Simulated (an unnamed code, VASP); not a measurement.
## One calculation of CdO, two programs

```xyz
2
Lattice="0.0000 2.3530 2.3530 2.3530 0.0000 2.3530 2.3530 2.3530 0.0000" Properties=species:S:1:pos:R:3 pbc="T T T"
Cd    0.0000    0.0000    0.0000
O     2.3530    2.3530    2.3530
```

Alike in both runs: task single point; functional PBE; k mesh 10 × 10 × 10; occupations fermi-dirac, width 0.02 eV; no spin polarisation.

|  | VASP | unnamed code |
| --- | --- | --- |
| version | VASP 6.6.1 | unnamed code |
| potentials or method | VASP PAW PBE potentials, release 64 (Cd_sv_GW, O) | plane waves, PAW |
| plane-wave cutoff (eV) | 700 | 420 |
| valence electrons in the cell | 26 | 26 |

|  | VASP | unnamed code | unnamed code less VASP |
| --- | --- | --- | --- |
| pressure (GPa) | 5.2 | 5.4 | +0.20 |

How long it took:

|  | VASP | unnamed code |
| --- | --- | --- |
| wall time | not given | 0.94 s |
| run on | 1 core | 2 threads |
| processor | Intel Xeon Platinum 8259CL (Skylake/Cascade Lake) | Arm Neoverse V1 |
| launch command | `mpirun -np 1 vasp_std > vasp.out` | `dft run input.yaml --threads 2 --pin off --max-ram 3686MiB --backend cpu --events-out ev --progress --plain --runs-dir out` |

Each time is that of a single run on a host shared with other jobs, which can slow it. A run may also have computed things that aren't shown. The unnamed code was a development build. These times show the scale of the cost.
